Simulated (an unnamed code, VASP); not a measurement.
**Mg in VASP and in the unnamed code**

File INCAR:

```
  PREC = Accurate
  ENCUT = 520
  EDIFF = 1E-6
  ISMEAR = 0
  SIGMA = 0.1
  LREAL = False
  LASPH = True
  NELM = 120
  ALGO = Normal
  ISIF = 2
  LWAVE = False
  LCHARG = False
  LDIPOL = True
  IDIPOL = 3
  DIPOL = 0.5 0.5 0.431
  GGA = PE
  NBANDS = 30
  GGA_COMPAT = False
  NELMDL = -8
```

File KPOINTS:

```
Automatic mesh
0
Gamma
  4 4 1
```

The input POSCAR:

```
Mg
1.0
    6.4169352694      0.0000000000      0.0000000000
   -3.2084676347      5.5572289578      0.0000000000
    0.0000000000      0.0000000000     27.4693319389
Mg
16
Direct
    0.3333333333      0.1666666667      0.2912338756
    0.3333333333      0.6666666667      0.2912338756
    0.8333333333      0.1666666667      0.2912338756
    0.8333333333      0.6666666667      0.2912338756
    0.1666666667      0.3333333333      0.3848695946
    0.1666666667      0.8333333333      0.3848695946
    0.6666666667      0.3333333333      0.3848695946
    0.6666666667      0.8333333333      0.3848695946
    0.3326443643      0.1649244133      0.4782632797
    0.3326293249      0.6675824666      0.4782409265
    0.8340623574      0.1669883383      0.4771610619
    0.8357043754      0.6677475597      0.4781586748
    0.1673263447      0.3335649017      0.5705032819
    0.1667255437      0.8332083644      0.5754580708
    0.6678676939      0.3336853105      0.5699180661
    0.6679296933      0.8339104961      0.5698374440
```

Input for the unnamed code:

```yaml
crystal:
  lattice:
    - [6.4169352694, 0.0, 0.0]
    - [-3.2084676347, 5.5572289578, 0.0]
    - [0.0, 0.0, 27.4693319389]
  atoms:
    - { symbol: Mg, position: [0.3333333333, 0.1666666667, 0.2912338756] }
    - { symbol: Mg, position: [0.3333333333, 0.6666666667, 0.2912338756] }
    - { symbol: Mg, position: [0.8333333333, 0.1666666667, 0.2912338756] }
    - { symbol: Mg, position: [0.8333333333, 0.6666666667, 0.2912338756] }
    - { symbol: Mg, position: [0.1666666667, 0.3333333333, 0.3848695946] }
    - { symbol: Mg, position: [0.1666666667, 0.8333333333, 0.3848695946] }
    - { symbol: Mg, position: [0.6666666667, 0.3333333333, 0.3848695946] }
    - { symbol: Mg, position: [0.6666666667, 0.8333333333, 0.3848695946] }
    - { symbol: Mg, position: [0.3326443643, 0.1649244133, 0.4782632797] }
    - { symbol: Mg, position: [0.3326293249, 0.6675824666, 0.4782409265] }
    - { symbol: Mg, position: [0.8340623574, 0.1669883383, 0.4771610619] }
    - { symbol: Mg, position: [0.8357043754, 0.6677475597, 0.4781586748] }
    - { symbol: Mg, position: [0.1673263447, 0.3335649017, 0.5705032819] }
    - { symbol: Mg, position: [0.1667255437, 0.8332083644, 0.5754580708] }
    - { symbol: Mg, position: [0.6678676939, 0.3336853105, 0.5699180661] }
    - { symbol: Mg, position: [0.6679296933, 0.8339104961, 0.569837444] }
basis:
  ecutwfc: 420
kpoints:
  mp_grid: { grid: [4, 4, 1] }
hamiltonian:
  xc: pbe
scf:
  occupations: { method: gaussian, width: 0.1 }
output:
  forces: true
  eigenvalues: true
  write_density: true
  volumetric_format: npy
efield:
  axis: 3
  dipole_correction: true
  ramp_width: 0.04
```

Alike in both runs: task single point; functional PBE; k mesh 4 × 4 × 1; occupations gaussian, width 0.1 eV; no spin polarisation.

|  | VASP | unnamed code |
| --- | --- | --- |
| version | VASP 6.6.1 | unnamed code |
| potentials or method | VASP PAW PBE potentials, release 64 (Mg) | scalar-relativistic, plane waves, PAW |
| plane-wave cutoff (eV) | 520 | 420 |
| valence electrons in the cell | 32 | 160 |

|  | VASP | unnamed code | unnamed code less VASP |
| --- | --- | --- | --- |
| gap on the k mesh at the Fermi level (eV) | none | none | - |
| rms of the force components (eV/Å) | 0.027 | 0.027 | -0.0002 |

Atom by atom the forces differ by 0.003 eV/Å (rms over components). A gap of «none» marks a metal or a gap that the smearing closes. VASP's potentials hold 32 valence electrons a cell and the unnamed code's 160, so a difference there can come from the potentials and not from the codes.

Time and hardware:

|  | VASP | unnamed code |
| --- | --- | --- |
| wall time | not given | 19 s |
| run on | 1 core | 4 threads |
| processor | Intel Xeon 8259CL | Arm Neoverse V1 |
| launch command | `mpirun -np 1 vasp_std > vasp.out` | `dft run input.yaml --threads 4 --pin off --max-ram 10240MiB --backend cpu --events-out ev --progress --plain --runs-dir out` |

Each time is that of a single run on a shared host, so it is rough. A time includes anything else that the run computed. The unnamed code was a development build. These times show the scale of the cost.
